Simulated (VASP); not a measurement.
# NbTeN (P4/nmm) in VASP: a series of runs

NbTeN is run at these levels: PBE+D3(BJ), PBE; tasks: single point.

Everything below comes from runs of VASP 6.6.1. Logs are shortened: lines on timing, memory, paths and dates and some standing lists are left out, and cuts for length are marked.

## (1) The cell of the first run

It takes space group P4/nmm (No. 129, tetragonal). The conventional cell has a = 3.584 Å, b = 3.584 Å, c = 9.546 Å, α = 90.00°, β = 90.00°, γ = 90.00°. Nb (site symmetry 4mm) has 4 N at 2.10 Å within 2.8 Å. Te (site symmetry 4mm) has 5 Nb at 3.10 to 3.97 Å and 4 N at 3.39 Å and 4 Te at 3.58 Å within 4.1 Å. N (site symmetry -4m2) has 4 Nb at 2.10 Å and 4 N at 2.53 Å within 2.8 Å.

## (2) Single point, PBE+D3(BJ)

Contents of INCAR:

```
SYSTEM = NbTeN
PREC = Accurate ; ENCUT = 600
EDIFF = 1E-6 ; ISMEAR = -1
SIGMA = 0.1 ; LREAL = .False.
LASPH = .True. ; NELM = 120
ALGO = Normal ; ISIF = 2
LWAVE = .False. ; LCHARG = .False.
GGA = PE ; IVDW = 12
NBANDS = 33 ; GGA_COMPAT = .False.
```

Contents of KPOINTS:

```
Automatic mesh
0
Gamma
  6 6 2
  0 0 0
```

Contents of POSCAR:

```
NbTeN
1.0
    3.5842730000      0.0000000000      0.0000000000
    0.0000000000      3.5842730000      0.0000000000
    0.0000000000      0.0000000000      9.5461040000
Nb Te N
2 2 2
Direct
    0.5000000000      0.0000000000      0.1143750000
    0.0000000000      0.5000000000      0.8856250000
    0.5000000000      0.0000000000      0.6986270000
    0.0000000000      0.5000000000      0.3013730000
    0.5000000000      0.5000000000      0.0000000000
    0.0000000000      0.0000000000      0.0000000000
```

Potentials or basis: VASP PAW PBE potentials, release 64 (Nb_sv, Te, N).

Launch:

```
$ cat potpaw_PBE.64/Nb_sv/POTCAR potpaw_PBE.64/Te/POTCAR potpaw_PBE.64/N/POTCAR > POTCAR
$ mpirun -np 1 vasp_std > vasp.out
```

OUTCAR:

```text
SYSTEM = NbTeN
   PREC = Accurate
   ENCUT = 600
   EDIFF = 1E-6
   ISMEAR = -1
   LREAL = .False.
   LASPH = .True.
   NELM = 120
   ISIF = 2
   GGA = PE
   IVDW = 12
 IVDW          = 12

 ion  position               nearest neighbor table
   1  0.500  0.000  0.114-   5 2.10   6 2.10   5 2.10   6 2.10   4 3.10   4 3.10   4 3.10   4 3.10

   2  0.000  0.500  0.886-   5 2.10   6 2.10   6 2.10   5 2.10   3 3.10   3 3.10   3 3.10   3 3.10

   3  0.500  0.000  0.699-   2 3.10   2 3.10   2 3.10   2 3.10
   4  0.000  0.500  0.301-   1 3.10   1 3.10   1 3.10   1 3.10
   5  0.500  0.500  0.000-   1 2.10   2 2.10   1 2.10   2 2.10
   6  0.000  0.000  0.000-   1 2.10   2 2.10   2 2.10   1 2.10

  LATTYP: Found a simple tetragonal cell.
 ALAT       =     3.5842730000
 C/A-ratio  =     2.6633306113

  Lattice vectors:

 A1 = (   3.5842730000,   0.0000000000,   0.0000000000)
 A2 = (   0.0000000000,   3.5842730000,   0.0000000000)
 A3 = (   0.0000000000,   0.0000000000,   9.5461040000)

Analysis of symmetry for initial positions (statically):
=====================================================================
 Subroutine PRICEL returns:
 Original cell was already a primitive cell.

 Routine SETGRP: Setting up the symmetry group for a
 simple tetragonal supercell.

 Subroutine GETGRP returns: Found 16 space group operations
 (whereof  8 operations were pure point group operations)
 out of a pool of 16 trial point group operations.

The static configuration has the point symmetry D_2d.
 The point group associated with its full space group is D_4h.

Analysis of symmetry for dynamics (positions and initial velocities):
=====================================================================
 Subroutine PRICEL returns:
 Original cell was already a primitive cell.

 Routine SETGRP: Setting up the symmetry group for a
 simple tetragonal supercell.

 Subroutine GETGRP returns: Found 16 space group operations
 (whereof  8 operations were pure point group operations)
 out of a pool of 16 trial point group operations.

The dynamic configuration has the point symmetry D_2d.
 The point group associated with its full space group is D_4h.

 Subroutine INISYM returns: Found 16 space group operations
 (whereof  8 operations are pure point group operations),
 and found     1 'primitive' translations

----------------------------------------------------------------------------------------

                                     Primitive cell

  volume of cell :     122.6389

  direct lattice vectors                    reciprocal lattice vectors
     3.584273000  0.000000000  0.000000000     0.278996605  0.000000000  0.000000000
     0.000000000  3.584273000  0.000000000     0.000000000  0.278996605  0.000000000
     0.000000000  0.000000000  9.546104000     0.000000000  0.000000000  0.104754777

  length of vectors
     3.584273000  3.584273000  9.546104000     0.278996605  0.278996605  0.104754777

  position of ions in fractional coordinates (direct lattice)
     0.500000000  0.000000000  0.114375000
     0.000000000  0.500000000  0.885625000
     0.500000000  0.000000000  0.698627000
     0.000000000  0.500000000  0.301373000
     0.500000000  0.500000000  0.000000000
     0.000000000  0.000000000  0.000000000

  ion indices of the primitive-cell ions
   primitive index   ion index
                 1           1
                 2           2
                 3           3
                 4           4
                 5           5
                 6           6

----------------------------------------------------------------------------------------

 KPOINTS: Automatic mesh

Automatic generation of k-mesh.
 Grid dimensions read from file:
 generate k-points for:    6    6    2

 Generating k-lattice:

  Cartesian coordinates                     Fractional coordinates (reciprocal lattice)
     0.046499434  0.000000000  0.000000000     0.166666667  0.000000000  0.000000000
     0.000000000  0.046499434  0.000000000     0.000000000  0.166666667  0.000000000
     0.000000000  0.000000000  0.052377389     0.000000000  0.000000000  0.500000000

  Length of vectors
     0.046499434  0.046499434  0.052377389

  Shift w.r.t. Gamma in fractional coordinates (k-lattice)
     0.000000000  0.000000000  0.000000000

 Subroutine IBZKPT returns following result:
 ===========================================

 Found     20 irreducible k-points:

 Following reciprocal coordinates:
            Coordinates               Weight
  0.000000  0.000000  0.000000      1.000000
  0.166667  0.000000  0.000000      4.000000
  0.333333  0.000000  0.000000      4.000000
  0.500000  0.000000  0.000000      2.000000
  0.166667  0.166667  0.000000      4.000000
  0.333333  0.166667  0.000000      8.000000
[... 12 lines left out ...]
  0.500000  0.333333  0.500000      4.000000
  0.500000  0.500000  0.500000      1.000000
   k-points           NKPTS =     20   k-points in BZ     NKDIM =     20   number of bands    NBANDS=     33
   number of dos      NEDOS =    301   number of ions     NIONS =      6
   total plane-waves  NPLWV =  72000
   dimension x,y,z NGX =    30 NGY =   30 NGZ =   80
   dimension x,y,z NGXF=    60 NGYF=   60 NGZF=  160
   ions per type =               2   2   2
   NGX,Y,Z   is equivalent  to a cutoff of  13.91, 13.91, 13.93 a.u.
   NGXF,Y,Z  is equivalent  to a cutoff of  27.83, 27.83, 27.86 a.u.
 SYSTEM =  NbTeN
   PREC   = accura    normal or accurate (medium, high low for compatibility)
   ISTART =      0    job   : 0-new  1-cont  2-samecut
   ICHARG =      2    charge: 1-file 2-atom 10-const
   ISPIN  =      1    spin polarized calculation?
   LNONCOLLINEAR =      F non collinear calculations
   LSORBIT =      F    spin-orbit coupling
   LASPH  =      T    aspherical Exc in radial PAW
   ENCUT  =  600.0 eV  44.10 Ry    6.64 a.u.   7.16  7.16 19.07*2*pi/ulx,y,z
   NELM   =    120;   NELMIN=  2; NELMDL= -5     # of ELM steps
   EDIFF  = 0.1E-05   stopping-criterion for ELM
   LREAL  =      F    real-space projection
   EDIFFG = 0.1E-04   stopping-criterion for IOM
   NSW    =      0    number of steps for IOM
   IBRION =     -1    ionic relax: 0-MD 1-quasi-New 2-CG
   NFREE  =      0    steps in history (QN), initial steepest desc. (CG)
   ISIF   =      2    stress and relaxation
   ISYM   =      2    0-nonsym 1-usesym 2-fastsym
   POTIM  = 0.5000    time-step for ionic-motion
   TEBEG  =    0.0;   TEEND  =   0.0 temperature during run
   PSTRESS=    0.0 pullay stress
   NELECT =      48.0000    total number of electrons
   NUPDOWN=      -1.0000    fix difference up-down
   EMIN   =  10.00;   EMAX   =-10.00  energy-range for DOS
   EFERMI =   0.00;   METHOD = LEGACY
   ISMEAR =    -1;   SIGMA  =   0.10  broadening in eV -4-tet -1-fermi 0-gaus
   EFERMI_NEDOS =   21; number of points for ismear=-14 and -15
   IALGO  =     38    algorithm
   IMIX   =      4    mixing-type and parameters
     AMIX     =   0.40;   BMIX     =  1.00
     AMIX_MAG =   1.60;   BMIX_MAG =  1.00
  volume/ion in A,a.u.               =      20.44       137.93
  Fermi-wavevector in a.u.,A,eV,Ry     =   1.197510  2.262966 19.511164  1.434030
  Thomas-Fermi vector in A             =   2.333423
   LORBIT       =      0    0 simple, 1 ext, 2 COOP (PROOUT), +10 PAW based schemes
   GGA     = PE    functional components
   LHFCALC =     F    Hartree Fock is set to
   AEXX    =    0.0000 exact exchange contribution
   IVDW    =    12    specifies the selected vdW correction
   LEPSILON=     F    determine dielectric tensor
   LRPA    =     F    only Hartree local field effects (RPA)
 non-spin polarized calculation
  energy-cutoff  :      600.00
  volume of cell :      122.64
 maximum number of plane-waves:      4120
 NGX is ok and might be reduce to    30

 number of electron      47.9999994 magnetization

 Free energy of the ion-electron system (eV)
  ---------------------------------------------------
  ext. energy  EPLUGINS =         0.00000000
  ---------------------------------------------------
  free energy    TOTEN  =       -46.97793844 eV

  energy without entropy =      -46.86742576  energy(sigma->0) =      -46.92268210

 E-fermi :   7.2664     XC(G=0): -10.1742

 val. band max:        7.2492901677   @ k =   0.3333   0.0000   0.5000
 cond. band min:       7.2669011496   @ k =   0.3333   0.0000   0.0000
 fundamental gap:      0.0176109819
 Fermi energy:         7.2664384630

 k-point     1 :       0.0000    0.0000    0.0000
  band No.  band energies     occupation
      1     -48.8615      2.00000
      2     -48.8213      2.00000
      3     -25.1165      2.00000
      4     -24.8930      2.00000
      5     -24.8930      2.00000
      6     -24.8432      2.00000
[... 25 lines left out ...]
     32      12.1786      0.00000
     33      12.2178      0.00000

 k-point     2 :       0.1667    0.0000    0.0000
  band No.  band energies     occupation
      1     -48.8568      2.00000
      2     -48.8220      2.00000
      3     -25.1129      2.00000
      4     -24.9566      2.00000
      5     -24.8818      2.00000
      6     -24.8261      2.00000
[... 25 lines left out ...]
     32      11.6497      0.00000
     33      11.9783      0.00000

 k-point     3 :       0.3333    0.0000    0.0000
  band No.  band energies     occupation
      1     -48.8456      2.00000
      2     -48.8255      2.00000
      3     -25.1141      2.00000
      4     -25.0537      2.00000
      5     -24.8529      2.00000
      6     -24.8410      2.00000
[... 25 lines left out ...]
     32      11.3362      0.00000
     33      11.7444      0.00000

 k-point     4 :       0.5000    0.0000    0.0000
  band No.  band energies     occupation
      1     -48.8336      2.00000
      2     -48.8336      2.00000
      3     -25.1102      2.00000
      4     -25.1102      2.00000
      5     -24.8440      2.00000
      6     -24.8440      2.00000
[... 25 lines left out ...]
     32      11.3273      0.00000
     33      11.3275      0.00000

 k-point     5 :       0.1667    0.1667    0.0000
  band No.  band energies     occupation
      1     -48.8526      2.00000
      2     -48.8224      2.00000
      3     -25.1084      2.00000
      4     -24.9478      2.00000
      5     -24.9410      2.00000
      6     -24.8162      2.00000
[... 460 lines left out ...]
 k-point    18 :       0.3333    0.3333    0.5000
  band No.  band energies     occupation
      1     -48.8348      2.00000
      2     -48.8247      2.00000
      3     -25.1030      2.00000
      4     -25.0556      2.00000
      5     -24.9573      2.00000
      6     -24.9028      2.00000
[... 25 lines left out ...]
     32      10.5893      0.00000
     33      11.2877      0.00000

 k-point    19 :       0.5000    0.3333    0.5000
  band No.  band energies     occupation
      1     -48.8278      2.00000
      2     -48.8278      2.00000
      3     -25.0982      2.00000
      4     -25.0982      2.00000
      5     -24.9305      2.00000
      6     -24.9305      2.00000
[... 25 lines left out ...]
     32      10.0707      0.00000
     33      11.3574      0.00000

 k-point    20 :       0.5000    0.5000    0.5000
  band No.  band energies     occupation
      1     -48.8259      2.00000
      2     -48.8259      2.00000
      3     -25.1086      2.00000
      4     -25.1086      2.00000
      5     -24.9351      2.00000
      6     -24.9351      2.00000
[... 25 lines left out ...]
     32       9.7083      0.00000
     33      11.0268      0.00000

------------------------ aborting loop because EDIFF is reached ----------------------------------------

 Edisp (eV)   -2.41022

 E8    (eV) :    -1.0699

  FORCE on cell =-STRESS in cart. coord.  units (eV):
  Direction    XX          YY          ZZ          XY          YZ          ZX
  --------------------------------------------------------------------------------------
  -------------------------------------------------------------------------------------
  Total      -4.36105    -4.36105    -3.58672     0.00000     0.00000     0.00000
  in kB     -56.97353   -56.97353   -46.85751     0.00000     0.00000     0.00000
  external pressure =      -53.60 kB  Pullay stress =        0.00 kB

 VOLUME and BASIS-vectors are now :
 -----------------------------------------------------------------------------
  energy-cutoff  :      600.00
  volume of cell :      122.64
      direct lattice vectors                 reciprocal lattice vectors
     3.584273000  0.000000000  0.000000000     0.278996605  0.000000000  0.000000000
     0.000000000  3.584273000  0.000000000     0.000000000  0.278996605  0.000000000
     0.000000000  0.000000000  9.546104000     0.000000000  0.000000000  0.104754777

 POSITION                                       TOTAL-FORCE (eV/Angst)
 -----------------------------------------------------------------------------------
      1.79214      0.00000      1.09184        -0.000000     -0.000000     -0.731233
      0.00000      1.79214      8.45427         0.000000     -0.000000      0.731233
      1.79214      0.00000      6.66917        -0.000000     -0.000000      0.032941
      0.00000      1.79214      2.87694        -0.000000     -0.000000     -0.032941
      1.79214      1.79214      0.00000        -0.000000      0.000000      0.000000
      0.00000      0.00000      0.00000         0.000000     -0.000000      0.000000
 -----------------------------------------------------------------------------------
    total drift:                                0.000000      0.000000      0.000000

  FREE ENERGIE OF THE ION-ELECTRON SYSTEM (eV)
  ---------------------------------------------------
  free  energy   TOTEN  =       -49.3881578965 eV

  energy  without entropy=      -49.2776452164  energy(sigma->0) =      -49.33290156
```

Wall time 2.3 min (1 thread of Intel Xeon 8481C, shared host); peak memory 0.31 GiB.

Results:

- Free energy: -49.3882 eV
- Pressure: -5.4 GPa
- Largest force: 0.731 eV/Å
- Band gap on the k mesh: zero (bands 24 and 25 overlap by 0.40 eV)
- Dispersion energy per atom: -0.402 eV

Forces in eV/Å, atoms in the order of the input:
```
Nb   0.000  0.000 -0.731
Nb   0.000  0.000  0.731
Te   0.000  0.000  0.033
Te   0.000  0.000 -0.033
N    0.000  0.000  0.000
N    0.000  0.000  0.000
```

Stress tensor (GPa, compression positive):
```
-5.70  0.00  0.00
 0.00 -5.70  0.00
 0.00  0.00 -4.69
```

Levels at points of the mesh, in eV from the Fermi level:
| k point | band 22 | band 23 | band 24 | band 25 | band 26 | band 27 |
| --- | --- | --- | --- | --- | --- | --- |
| (0.00, 0.00, 0.00) | -0.35 | -0.05 | 0.19 | 0.44 | 0.44 | 1.11 |
| (0.50, 0.00, 0.00) | -2.25 | -0.47 | -0.47 | 1.00 | 1.00 | 2.32 |
| (0.50, 0.50, 0.00) | -2.56 | -1.29 | -1.29 | 0.27 | 0.27 | 1.91 |
| (0.00, 0.00, 0.50) | -0.25 | -0.05 | 0.32 | 0.32 | 0.32 | 1.11 |
| (0.50, 0.00, 0.50) | -2.06 | -0.46 | -0.46 | 0.95 | 0.95 | 2.32 |
| (0.50, 0.50, 0.50) | -2.56 | -1.22 | -1.22 | 0.26 | 0.26 | 1.65 |

Caveat: three body term missing; the cell stands under tension; spin-orbit coupling is left out, which moves the levels of the heavy elements.

## (3) Single point, PBE

Contents of INCAR:

```
PREC = Accurate
ENCUT = 600
EDIFF = 1E-6
ISMEAR = -1
SIGMA = 0.1
LREAL = False
LASPH = True
NELM = 120
ALGO = Normal
ISIF = 2
LWAVE = False
LCHARG = False
GGA = PE
NBANDS = 33
GGA_COMPAT = False
```

Contents of KPOINTS:

```
regular mesh
0
Gamma
  6 6 2
```

POSCAR is that of step 2.

Potentials or basis: VASP PAW PBE potentials, release 64 (Nb_sv, Te, N).

Launch:

```
$ cat potpaw_PBE.64/Nb_sv/POTCAR potpaw_PBE.64/Te/POTCAR potpaw_PBE.64/N/POTCAR > POTCAR
$ mpirun -np 1 vasp_std > vasp.out
```

Run time: 2.1 min. Hardware: 1 thread of Intel Xeon 8481C, shared host; peak memory 0.31 GiB.

The run converged. Its results:

```yaml
Free_energy: -46.9779 eV
Pressure: -2.2 GPa
Largest_force: 0.675 eV/Å
Band_gap_on_the_k_mesh: zero (bands 24 and 25 overlap by 0.40 eV)
```

Forces in eV/Å, atoms in the order of the input:
```
Nb   0.000  0.000 -0.675
Nb   0.000  0.000  0.675
Te   0.000  0.000 -0.021
Te   0.000  0.000  0.021
N    0.000  0.000  0.000
N    0.000  0.000  0.000
```

Stress tensor (GPa, compression positive):
```
-2.47  0.00  0.00
 0.00 -2.47  0.00
 0.00  0.00 -1.76
```

Levels at points of the mesh, in eV from the Fermi level:
| k point | band 22 | band 23 | band 24 | band 25 | band 26 | band 27 |
| --- | --- | --- | --- | --- | --- | --- |
| (0.00, 0.00, 0.00) | -0.35 | -0.05 | 0.19 | 0.44 | 0.44 | 1.11 |
| (0.50, 0.00, 0.00) | -2.25 | -0.47 | -0.47 | 1.00 | 1.00 | 2.32 |
| (0.50, 0.50, 0.00) | -2.56 | -1.29 | -1.29 | 0.27 | 0.27 | 1.91 |
| (0.00, 0.00, 0.50) | -0.25 | -0.05 | 0.32 | 0.32 | 0.32 | 1.11 |
| (0.50, 0.00, 0.50) | -2.06 | -0.46 | -0.46 | 0.95 | 0.95 | 2.32 |
| (0.50, 0.50, 0.50) | -2.56 | -1.22 | -1.22 | 0.26 | 0.26 | 1.65 |

Caveat: spin-orbit coupling is left out, which moves the levels of the heavy elements; this functional lacks dispersion, which binds layers or chains, so the pressure and a relaxed spacing across them are unreliable.
